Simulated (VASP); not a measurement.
# B (Fmmm) in VASP: relaxation of cell and atoms with PBE

Aim: the relaxation of cell and atoms of B with PBE.

Everything below comes from runs of VASP 6.6.1. Logs are shortened: lines on timing, memory, paths and dates and some standing lists are left out, and cuts for length are marked.

## 1. The cell of the first run

Symmetry: Fmmm, No. 69, orthorhombic system. The conventional cell has a = 3.809 Å, b = 4.312 Å, c = 6.120 Å, α = 90.00°, β = 90.00°, γ = 90.00°. B (site symmetry mm2) has 10 B at 1.94 to 2.43 Å within 2.6 Å. Within 2.6 Å of B (site symmetry mmm) lie 10 B at 1.94 to 2.43 Å.

The cell was generated, and may not be a known phase.

## 2. Relaxation of cell and atoms, PBE

The input, INCAR:

```
PREC = Accurate
ENCUT = 500
EDIFF = 1E-7
ISMEAR = 0
SIGMA = 0.1
LREAL = False
LASPH = True
NELM = 120
ALGO = Normal
ISIF = 3
LWAVE = False
LCHARG = False
GGA = PE
IBRION = 2
NSW = 90
EDIFFG = -0.04
GGA_COMPAT = False
NELMIN = 4
```

The input, KPOINTS:

```
Automatic mesh
0
Gamma
  6 6 6
```

The input, POSCAR:

```
B
1.0
    0.0000000000      2.1560473700      3.0602321500
    1.9044262200      0.0000000000      3.0602321500
    1.9044262200      2.1560473700      0.0000000000
B
3
Direct
    0.3165534200      0.3165534200      0.6834465800
    0.6834465800      0.6834465800      0.3165534200
    0.0000000000      0.0000000000      0.0000000000
```

Potentials or basis: VASP PAW PBE potentials, release 64 (B).

Started as:

```bash
$ cat potpaw_PBE.64/B/POTCAR > POTCAR
$ mpirun -np 1 vasp_std > vasp.out
```

OUTCAR:

```text
PREC = Accurate
   ENCUT = 500
   EDIFF = 1E-7
   ISMEAR = 0
   LREAL = False
   LASPH = True
   NELM = 120
   ISIF = 3
   GGA = PE
   IBRION = 2
   NSW = 90
   EDIFFG = -0.04
   NELMIN = 4

 ion  position               nearest neighbor table
   1  0.317  0.317  0.683-   3 1.94   2 2.07   2 2.07
   2  0.683  0.683  0.317-   3 1.94   1 2.07   1 2.07
   3  0.000  0.000  0.000-   1 1.94   2 1.94

  LATTYP: Found a face centered orthorhombic cell.
 ALAT       =     3.8088524400
 B/A-ratio  =     1.1321243886
 C/A-ratio  =     1.6069050709

  Lattice vectors:

 A1 = (   0.0000000000,   2.1560473700,   3.0602321500)
 A2 = (   1.9044262200,   0.0000000000,   3.0602321500)
 A3 = (   1.9044262200,   2.1560473700,   0.0000000000)

Analysis of symmetry for initial positions (statically):
=====================================================================
 Subroutine PRICEL returns:
 Original cell was already a primitive cell.

 Routine SETGRP: Setting up the symmetry group for a
 face centered orthorhombic supercell.

 Subroutine GETGRP returns: Found  8 space group operations
 (whereof  8 operations were pure point group operations)
 out of a pool of  8 trial point group operations.

The static configuration has the point symmetry D_2h.

Analysis of symmetry for dynamics (positions and initial velocities):
=====================================================================
 Subroutine PRICEL returns:
 Original cell was already a primitive cell.

 Routine SETGRP: Setting up the symmetry group for a
 face centered orthorhombic supercell.

 Subroutine GETGRP returns: Found  8 space group operations
 (whereof  8 operations were pure point group operations)
 out of a pool of  8 trial point group operations.

The dynamic configuration has the point symmetry D_2h.

 Subroutine INISYM returns: Found  8 space group operations
 (whereof  8 operations are pure point group operations),
 and found     1 'primitive' translations

----------------------------------------------------------------------------------------

                                     Primitive cell

  volume of cell :      25.1308

  direct lattice vectors                    reciprocal lattice vectors
     0.000000000  2.156047370  3.060232150    -0.262546270  0.231905851  0.163386297
     1.904426220  0.000000000  3.060232150     0.262546270 -0.231905851  0.163386297
     1.904426220  2.156047370  0.000000000     0.262546270  0.231905851 -0.163386297

  length of vectors
     3.743469123  3.604422289  2.876695933     0.386530658  0.386530658  0.386530658

  position of ions in fractional coordinates (direct lattice)
     0.316553420  0.316553420  0.683446580
     0.683446580  0.683446580  0.316553420
     0.000000000  0.000000000  0.000000000

  ion indices of the primitive-cell ions
   primitive index   ion index
                 1           1
                 2           2
                 3           3

----------------------------------------------------------------------------------------

 KPOINTS: Automatic mesh

Automatic generation of k-mesh.
 Grid dimensions read from file:
 generate k-points for:    6    6    6

 Generating k-lattice:

  Cartesian coordinates                     Fractional coordinates (reciprocal lattice)
    -0.043757712  0.038650975  0.027231050     0.166666667  0.000000000  0.000000000
     0.043757712 -0.038650975  0.027231050    -0.000000000  0.166666667 -0.000000000
     0.043757712  0.038650975 -0.027231050     0.000000000  0.000000000  0.166666667

  Length of vectors
     0.064421776  0.064421776  0.064421776

  Shift w.r.t. Gamma in fractional coordinates (k-lattice)
     0.000000000  0.000000000  0.000000000

 Subroutine IBZKPT returns following result:
 ===========================================

 Found     46 irreducible k-points:

 Following reciprocal coordinates:
            Coordinates               Weight
  0.000000  0.000000  0.000000      1.000000
  0.166667  0.000000  0.000000      8.000000
  0.333333  0.000000  0.000000      8.000000
  0.500000  0.000000  0.000000      4.000000
  0.166667  0.166667  0.000000      2.000000
  0.333333  0.166667  0.000000      8.000000
[... 16 lines left out ...]
 -0.166667  0.166667  0.166667      8.000000
  0.500000  0.333333  0.166667      4.000000
 [... further k-points ...]
   k-points           NKPTS =     46   k-points in BZ     NKDIM =     46   number of bands    NBANDS=      8
   number of dos      NEDOS =    301   number of ions     NIONS =      3
   total plane-waves  NPLWV =  18816
   dimension x,y,z NGX =    28 NGY =   28 NGZ =   24
   dimension x,y,z NGXF=    56 NGYF=   56 NGZF=   48
   ions per type =               3
   NGX,Y,Z   is equivalent  to a cutoff of  12.43, 12.91, 13.87 a.u.
   NGXF,Y,Z  is equivalent  to a cutoff of  24.87, 25.83, 27.74 a.u.
 SYSTEM =  unknown system
   PREC   = accura    normal or accurate (medium, high low for compatibility)
   ISTART =      0    job   : 0-new  1-cont  2-samecut
   ICHARG =      2    charge: 1-file 2-atom 10-const
   ISPIN  =      1    spin polarized calculation?
   LNONCOLLINEAR =      F non collinear calculations
   LSORBIT =      F    spin-orbit coupling
   LASPH  =      T    aspherical Exc in radial PAW
   ENCUT  =  500.0 eV  36.75 Ry    6.06 a.u.   6.83  6.57  5.24*2*pi/ulx,y,z
   NELM   =    120;   NELMIN=  4; NELMDL= -5     # of ELM steps
   EDIFF  = 0.1E-06   stopping-criterion for ELM
   LREAL  =      F    real-space projection
   EDIFFG = -.4E-01   stopping-criterion for IOM
   NSW    =     90    number of steps for IOM
   IBRION =      2    ionic relax: 0-MD 1-quasi-New 2-CG
   NFREE  =      1    steps in history (QN), initial steepest desc. (CG)
   ISIF   =      3    stress and relaxation
   ISYM   =      2    0-nonsym 1-usesym 2-fastsym
   POTIM  = 0.5000    time-step for ionic-motion
   TEBEG  =    0.0;   TEEND  =   0.0 temperature during run
   PSTRESS=    0.0 pullay stress
   NELECT =       9.0000    total number of electrons
   NUPDOWN=      -1.0000    fix difference up-down
   EMIN   =  10.00;   EMAX   =-10.00  energy-range for DOS
   EFERMI =   0.00;   METHOD = LEGACY
   ISMEAR =     0;   SIGMA  =   0.10  broadening in eV -4-tet -1-fermi 0-gaus
   EFERMI_NEDOS =   21; number of points for ismear=-14 and -15
   IALGO  =     38    algorithm
   IMIX   =      4    mixing-type and parameters
     AMIX     =   0.40;   BMIX     =  1.00
     AMIX_MAG =   1.60;   BMIX_MAG =  1.00
  volume/ion in A,a.u.               =       8.38        56.53
  Fermi-wavevector in a.u.,A,eV,Ry     =   1.162573  2.196944 18.389293  1.351575
  Thomas-Fermi vector in A             =   2.299132
   LORBIT       =      0    0 simple, 1 ext, 2 COOP (PROOUT), +10 PAW based schemes
   GGA     = PE    functional components
   LHFCALC =     F    Hartree Fock is set to
   AEXX    =    0.0000 exact exchange contribution
   IVDW    =     0    specifies the selected vdW correction
   LEPSILON=     F    determine dielectric tensor
   LRPA    =     F    only Hartree local field effects (RPA)
 conjugate gradient relaxation of ions
 non-spin polarized calculation
 Gauss-broadening in eV      SIGMA  =   0.10
  energy-cutoff  :      500.00
  volume of cell :       25.13
 maximum number of plane-waves:       648
   NGX = 13   NGY = 13   NGZ = 11

--------------------------------------- Ionic step        1  -------------------------------------------

 number of electron       9.0000000 magnetization

 Free energy of the ion-electron system (eV)
  ---------------------------------------------------
  ext. energy  EPLUGINS =         0.00000000
  ---------------------------------------------------
  free energy    TOTEN  =       -15.37315771 eV

  energy without entropy =      -15.36882684  energy(sigma->0) =      -15.37099227

------------------------ aborting loop because EDIFF is reached ----------------------------------------

  FORCE on cell =-STRESS in cart. coord.  units (eV):
  Direction    XX          YY          ZZ          XY          YZ          ZX
  --------------------------------------------------------------------------------------
  -------------------------------------------------------------------------------------
  Total       -5.8125567     -3.3620888    -10.9573163     -0.0000000      0.0000000      0.0000000
  in kB     -370.5706017   -214.3447952   -698.5668311     -0.0000000      0.0000000      0.0000000
  external PRESSURE =    -427.8274093 kB  Pullay stress =       0.0000000 kB
[... 22 lines left out ...]
  energy  without entropy=      -15.3688268423  energy(sigma->0) =      -15.37099227

--------------------------------------- Ionic step        2  -------------------------------------------

 number of electron       9.0000000 magnetization

 E-fermi :  10.0196     XC(G=0): -12.8481

 val. band max:       10.0127873884   @ k =  -0.1667   0.1667  -0.0000
 cond. band min:      10.0216909682   @ k =  -0.1667   0.1667   0.3333
 fundamental gap:      0.0089035798
 Fermi energy:        10.0196231083

 k-point     1 :       0.0000    0.0000    0.0000
  band No.  band energies     occupation
      1      -8.7696      2.00000
      2       5.3725      2.00000
      3       7.9597      2.00000
      4       8.6975      2.00000
      5      10.5747      0.00000
      6      11.6973      0.00000
      7      13.4205      0.00000
      8      16.4353      0.00000
[... 320 lines left out ...]
  FREE ENERGIE OF THE ION-ELECTRON SYSTEM (eV)
  ---------------------------------------------------
  free  energy   TOTEN  =       -16.8167472020 eV

  energy  without entropy=      -16.8080399961  energy(sigma->0) =      -16.81239360

[... ionic steps 4 to 22 ...]

--------------------------------------- Ionic step       23  -------------------------------------------

 number of electron       9.0000000 magnetization

------------------------ aborting loop because EDIFF is reached ----------------------------------------

  FORCE on cell =-STRESS in cart. coord.  units (eV):
  Direction    XX          YY          ZZ          XY          YZ          ZX
  --------------------------------------------------------------------------------------
  -------------------------------------------------------------------------------------
  Total       -0.0413098     -0.1124151      0.2283462     -0.0000000      0.0000000      0.0000000
  in kB       -3.0650265     -8.3407598     16.9423949     -0.0000000      0.0000000      0.0000000
  external PRESSURE =       1.8455362 kB  Pullay stress =       0.0000000 kB
[... 59 lines left out ...]
  energy  without entropy=      -17.6458460448  energy(sigma->0) =      -17.64793737

--------------------------------------- Ionic step       25  -------------------------------------------

 number of electron       9.0000000 magnetization

 Free energy of the ion-electron system (eV)
  ---------------------------------------------------
  ext. energy  EPLUGINS =         0.00000000
  ---------------------------------------------------
  free energy    TOTEN  =       -17.65014340 eV

  energy without entropy =      -17.64596609  energy(sigma->0) =      -17.64805475

 E-fermi :   7.4986     XC(G=0): -11.9521

 val. band max:        7.4972817412   @ k =   0.0000   0.1667   0.1667
 cond. band min:       7.5032449234   @ k =   0.0000   0.1667   0.1667
 fundamental gap:      0.0059631822
 Fermi energy:         7.4986307128

 k-point     1 :       0.0000    0.0000    0.0000
  band No.  band energies     occupation
      1      -8.8372      2.00000
      2       4.7093      2.00000
      3       4.7165      2.00000
      4       7.9230      0.00000
      5       7.9302      0.00000
      6       9.4389      0.00000
      7       9.4454      0.00000
      8      12.4808      0.00000
[... 283 lines left out ...]
  FREE ENERGIE OF THE ION-ELECTRON SYSTEM (eV)
  ---------------------------------------------------
  free  energy   TOTEN  =       -17.6501433986 eV

  energy  without entropy=      -17.6459660929  energy(sigma->0) =      -17.64805475

 reached required accuracy - stopping structural energy minimisation
```

Wall time 2.5 min (1 thread of AMD EPYC (Zen 3), shared host); peak memory 0.11 GiB.

What came out:

| Item | Value |
| --- | --- |
| Free energy | -17.6501 eV |
| Relaxed volume | 7.19 Å³/atom |
| Relaxed cell | a = 3.273 Å, b = 3.158 Å, c = 2.986 Å, α = 64.30°, β = 60.39°, γ = 55.31° |
| Space group after relaxing (to 0.1 Å) | Fmmm (No. 69) |
| Energy gained by relaxing | 759.0 meV/atom |
| Ionic steps | 25 |
| Pressure after relaxing | -0.2 GPa |
| Largest force after relaxing | 0.016 eV/Å |
| Band gap on the k mesh | zero (an odd number of electrons rules out a gap without spin polarisation) |

Forces on the atoms (eV/Å):
```
B    0.000  0.000  0.016
B    0.000  0.000 -0.016
B    0.000  0.000  0.000
```

The path:
| step | energy change (eV) | largest force (eV/Å) | pressure (GPa) | volume (Å³) |
| --- | --- | --- | --- | --- |
| 1 | 0.0000 | 0.9266 | -42.78 | 25.13 |
| 2 | -1.3316 | 3.1867 | 29.45 | 17.75 |
| 3 | -1.4436 | 1.4940 | 4.95 | 18.97 |
| 4 | -1.9530 | 2.2163 | 19.71 | 18.44 |
| 5 | -1.9811 | 1.8800 | 25.37 | 18.32 |
| 6 | -2.1143 | 0.4725 | 20.40 | 18.90 |
| 7 | -2.1144 | 0.4309 | 20.43 | 18.89 |
| 8 | -2.1974 | 0.2470 | 7.10 | 19.58 |
| 9 | -2.2121 | 0.1565 | -0.85 | 20.05 |
| 10 | -2.2327 | 0.0881 | -1.02 | 20.16 |
| 11 | -2.2601 | 0.2006 | -1.03 | 20.38 |
| 12 | -2.2640 | 0.3616 | 0.13 | 20.48 |
| 13 | -2.2644 | 0.4155 | 0.75 | 20.53 |
| 14 | -2.2698 | 0.0515 | 1.55 | 20.64 |
| 15 | -2.2698 | 0.0357 | 1.54 | 20.63 |
| 16 | -2.2711 | 0.0626 | 0.80 | 20.76 |
| 17 | -2.2722 | 0.1085 | -0.42 | 21.00 |
| 18 | -2.2731 | 0.0031 | 0.44 | 21.06 |
| 19 | -2.2734 | 0.0933 | 1.50 | 21.12 |
| 20 | -2.2741 | 0.1163 | 1.75 | 21.20 |
| 21 | -2.2754 | 0.1770 | 1.65 | 21.39 |
| 22 | -2.2764 | 0.1189 | 0.63 | 21.53 |
| 23 | -2.2765 | 0.0933 | 0.18 | 21.59 |
| 24 | -2.2769 | 0.0556 | 0.00 | 21.58 |
| 25 | -2.2770 | 0.0158 | -0.20 | 21.56 |

Final structure:
```yaml
crystal:
  lattice:
    - [0.00000, 2.19763, 2.42529]
    - [2.02224, 0.00000, 2.42529]
    - [2.02224, 2.19763, 0.00000]
  atoms:
    - { symbol: B, position: [0.33325, 0.33325, 0.66675] }
    - { symbol: B, position: [0.66675, 0.66675, 0.33325] }
    - { symbol: B, position: [0.00000, 0.00000, 0.00000] }
```

Caveat: the k points lie up to 0.41 Å⁻¹ apart in the final cell, too coarse for converged energies and pressures of a metal; an odd number of electrons without spin polarisation forces a metal; a magnetic or distorted state may lie lower.
